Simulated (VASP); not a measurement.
Set up this calculation in VASP 6.6.1, as the native input.

```
Task                   : single point
Functional             : PBE
Potentials or basis    : VASP PAW PBE potentials, release 64 (Li_sv, H)
Cutoff                 : 520 eV
k mesh                 : 12 × 12 × 1
Occupations            : fermi-dirac, width 0.02 eV
Spin                   : no spin polarisation
Dipole correction      : yes
Further INCAR settings : ALGO = Normal; EDIFF = 1e-06; NBANDS = 9
```

The structure of LiH lies in POSCAR:

```
LiH
1.0
    3.0781424167      0.0000000000      0.0000000000
   -1.5390712083      2.6657495294      0.0000000000
    0.0000000000      0.0000000000     24.6000000000
Li H
1 1
Direct
    0.3333333333      0.6666666667      0.3333336522
    0.6666666667      0.3333333333      0.3333330145
```

These files were run (other wordings do the same):

INCAR

```
SYSTEM = LiH
PREC = Accurate ; ENCUT = 520
EDIFF = 1E-6 ; ISMEAR = -1
SIGMA = 0.02 ; LREAL = .FALSE.
LASPH = .TRUE. ; NELM = 100
ALGO = Normal ; ISIF = 2
LWAVE = .FALSE. ; LCHARG = .FALSE.
LDIPOL = .TRUE. ; IDIPOL = 3
DIPOL = 0.5 0.5 0.333 ; GGA = PE
NBANDS = 9
```

KPOINTS

```
regular mesh
0
G
  12 12 1
  0 0 0
```

Potentials or basis: VASP PAW PBE potentials, release 64 (Li_sv, H).

The run is started by

```sh
$ cat potpaw_PBE.64/Li_sv/POTCAR potpaw_PBE.64/H/POTCAR > POTCAR
$ mpirun -np 1 vasp_std > vasp.out
```

It gave:

```
Band gap on the k mesh : 3.47 eV (least direct gap 5.36 eV)
```

Run time: 23 s on 1 thread of Intel Xeon 8481C (shared host), peak memory 0.31 GiB.
